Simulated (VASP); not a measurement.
# GaAs (P1) in VASP: further runs, part 2 of 2

VASP 6.6.1. The steps go on from the part before.

## Step 3: Single point, PBEsol

This run uses another cell than the first one, of 19.01 Å³/atom, 1.006 times its volume.

The input, INCAR:

```
SYSTEM = GaAs
PREC = Accurate
ENCUT = 520
EDIFF = 1E-6
ISMEAR = -1
SIGMA = 0.069
LREAL = Auto
LASPH = .TRUE.
NELM = 80
ALGO = Normal
ISIF = 2
LWAVE = .FALSE.
LCHARG = .FALSE.
GGA = PS
NBANDS = 86
```

The input, KPOINTS:

```
Automatic mesh
0
G
  2 2 2
  0 0 0
```

The input, POSCAR:

```
GaAs
1.0
    0.0000000000      5.3378290000      5.3378290000
    5.3378290000      0.0000000000      5.3378290000
    5.3378290000      5.3378290000      0.0000000000
Ga As
8 8
Direct
   -0.0045117594     -0.0001568053      0.0046198558
   -0.0025326776     -0.0186173068      0.5069169507
   -0.0029292808      0.4952196858      0.0018018561
    0.0024542749      0.5027040956      0.4979873840
    0.5014951772      0.0043891440      0.0009221914
    0.4950593209      0.0040278548      0.5043773414
    0.4967002502      0.5125876082     -0.0078322104
    0.4841810219      0.5167129745      0.4985318001
    0.2509409724      0.2508594786      0.2524582560
    0.2535261058      0.2456101535      0.7466895249
    0.2499723202      0.7579346397      0.2488287841
    0.2506362605      0.7459754706      0.7547953484
    0.7428268122      0.2545314771      0.2539342306
    0.7470535306      0.2580927564      0.7437643656
    0.7610941639      0.7425695915      0.2475906403
    0.7647700966      0.7344652667      0.7520679287
```

Potentials or basis: VASP PAW PBE potentials, release 64 (Ga_d, As).

On the command line:

```bash
> cat potpaw_PBE.64/Ga_d/POTCAR potpaw_PBE.64/As/POTCAR > POTCAR
> mpirun -np 1 vasp_std > vasp.out
```

OUTCAR:

```text
SYSTEM = GaAs
   PREC = Accurate
   ENCUT = 520
   EDIFF = 1E-6
   ISMEAR = -1
   LREAL = Auto
   LASPH = .TRUE.
   NELM = 80
   ISIF = 2
   GGA = PS

 ion  position               nearest neighbor table
   1  0.995  1.000  0.005-  15 2.63  11 2.66  12 2.69  10 2.69  13 2.69  14 2.72
   2  0.997  0.981  0.507-  16 2.56  11 2.58  12 2.68  13 2.71  14 2.75   9 2.79
   3  0.997  0.495  0.002-  16 2.57  15 2.63  13 2.64  12 2.69   9 2.69  10 2.69
   4  0.002  0.503  0.498-  16 2.60  15 2.63   9 2.66  10 2.67  14 2.67  11 2.68
   5  0.501  0.004  0.001-  11 2.66   9 2.66  14 2.67  10 2.68  15 2.70  16 2.77
   6  0.495  0.004  0.504-  10 2.58   9 2.65  13 2.66  12 2.68  16 2.76  15 2.77
[... 8 lines left out ...]
  15  0.761  0.743  0.248-   4 2.63   1 2.63   3 2.63   8 2.69   5 2.70   6 2.77
  16  0.765  0.734  0.752-   2 2.56   3 2.57   4 2.60   7 2.62   6 2.76   5 2.77

  LATTYP: Found a face centered cubic cell.
 ALAT       =    10.6756580000

  Lattice vectors:

 A1 = (   0.0000000000,   5.3378290000,   5.3378290000)
 A2 = (   5.3378290000,   0.0000000000,   5.3378290000)
 A3 = (   5.3378290000,   5.3378290000,   0.0000000000)

Analysis of symmetry for initial positions (statically):
[... 190 lines left out ...]
 k-point     1 :       0.0000    0.0000    0.0000
  band No.  band energies     occupation
      1      -9.4635      2.00000
      2      -9.4583      2.00000
      3      -9.4496      2.00000
      4      -9.3078      2.00000
      5      -9.3074      2.00000
      6      -9.2966      2.00000
[... 685 lines left out ...]
     83       9.4590      0.00000
     84       9.5194      0.00000
 [bands above 84 left out]

------------------------ aborting loop because EDIFF is reached ----------------------------------------

  FORCE on cell =-STRESS in cart. coord.  units (eV):
  Direction    XX          YY          ZZ          XY          YZ          ZX
  --------------------------------------------------------------------------------------
  -------------------------------------------------------------------------------------
  Total        1.8454759      1.5849544      1.8781169      0.4575981     -0.1443017      0.0746865
  in kB        9.7206432      8.3484027      9.8925726      2.4102984     -0.7600780      0.3933951
  external PRESSURE =       9.3205395 kB  Pullay stress =       0.0000000 kB

 VOLUME and BASIS-vectors are now :
 -----------------------------------------------------------------------------
  energy-cutoff  :      520.00
  volume of cell :      304.18
      direct lattice vectors                 reciprocal lattice vectors
     0.000000000  5.337829000  5.337829000    -0.093671041  0.093671041  0.093671041
     5.337829000  0.000000000  5.337829000     0.093671041 -0.093671041  0.093671041
     5.337829000  5.337829000  0.000000000     0.093671041  0.093671041 -0.093671041

 POSITION                                       TOTAL-FORCE (eV/Angst)
 -----------------------------------------------------------------------------------
      5.36165      5.33841     10.65074        -0.048116      0.015142      0.061619
      7.94429      8.03015     10.56276         0.201158      0.015468      0.168854
      2.65302      5.33181      7.96559        -0.094533      0.209491      0.034692
      5.34152      2.67127      2.69645        -0.167577      0.030907     -0.033258
      0.02835      2.68182      2.70032        -0.016610      0.043522      0.053852
      2.71378      5.33482      2.66404        -0.174421      0.024596      0.037324
[... 8 lines left out ...]
      5.28531      5.38419      8.02630        -0.021498      0.119771      0.162427
      7.93486      8.09662      8.00266        -0.376208      0.325174     -0.094888
 -----------------------------------------------------------------------------------
    total drift:                                0.002804      0.015617      0.001098

  FREE ENERGIE OF THE ION-ELECTRON SYSTEM (eV)
  ---------------------------------------------------
  free  energy   TOTEN  =       -65.1573739445 eV

  energy  without entropy=      -64.7005013486  energy(sigma->0) =      -64.92893765
```

stdout:

```text
POSCAR found type information on POSCAR GaAs
 POSCAR found :  2 types and      16 ions
 scaLAPACK will be used
 -----------------------------------------------------------------------------
|                                                                             |
|                                                                             |
|     You enforced a specific xc type in the INCAR file but a different       |
|     I HOPE YOU KNOW WHAT YOU ARE DOING!                                     |
|                                                                             |
 -----------------------------------------------------------------------------

 LDA part: xc-table for (Slater+PW92), standard interpolation
 POSCAR, INCAR and KPOINTS ok, starting setup
 FFT: planning ... GRIDC
 FFT: planning ... GRID_SOFT
 FFT: planning ... GRID
 WAVECAR not read
 entering main loop
```

It used 370 s of CPU time on 1 thread of AMD EPYC 7R13 Processor (Zen 3) (shared host).

What came out:

```
Free energy            : -65.1574 eV
Pressure               : 0.9 GPa
Largest force          : 0.506 eV/Å
Band gap on the k mesh : zero (band 72 reaches 5.62 eV, above the bottom of band 73 at 5.33 eV)
```

Forces in eV/Å, atoms in the order of the input:
```
Ga  -0.048  0.015  0.062
Ga   0.201  0.015  0.169
Ga  -0.095  0.209  0.035
Ga  -0.168  0.031 -0.033
Ga  -0.017  0.044  0.054
Ga  -0.174  0.025  0.037
Ga   0.017  0.130 -0.041
Ga  -0.151  0.152  0.004
As   0.292 -0.144  0.018
As   0.068 -0.184 -0.162
As   0.147 -0.038  0.223
As   0.033  0.032 -0.129
As   0.300 -0.289 -0.220
As  -0.008 -0.444 -0.085
As  -0.021  0.120  0.162
As  -0.376  0.325 -0.095
```

Stress tensor (GPa, compression positive):
```
 0.97  0.24  0.04
 0.24  0.83 -0.08
 0.04 -0.08  0.99
```

Levels at points of the mesh, in eV from the Fermi level:
```
           k point  band 69  band 70  band 71  band 72  band 73  band 74  band 75  band 76  band 77  band 78
(0.00, 0.00, 0.00)     0.19     0.20     0.21     0.21     0.22     0.22     0.24     0.25     2.60     2.64
(0.50, 0.00, 0.00)    -0.22    -0.16    -0.14    -0.09    -0.05    -0.03     0.01     0.03     0.12     0.17
(0.00, 0.50, 0.00)    -0.21    -0.14    -0.11    -0.09    -0.05    -0.04     0.00     0.02     0.10     0.12
(0.00, 0.00, 0.50)    -0.24    -0.18    -0.17    -0.11    -0.08    -0.05     0.06     0.10     0.12     0.20
(0.50, 0.50, 0.50)    -0.27    -0.23    -0.15    -0.10    -0.07    -0.02     0.05     0.08     0.15     0.19
(0.50, 0.50, 0.00)    -0.26    -0.19    -0.11    -0.04     0.28     0.31     1.73     1.76     1.79     1.82
(0.00, 0.50, 0.50)    -0.19    -0.17    -0.12    -0.09     0.28     0.30     1.73     1.77     1.78     1.80
(0.50, 0.00, 0.50)    -0.21    -0.17    -0.13    -0.08     0.29     0.30     1.73     1.76     1.77     1.81
```

Caveat: the k points lie up to 0.51 Å⁻¹ apart; the PAW data sets were made with another functional, which shifts forces and pressure a little.
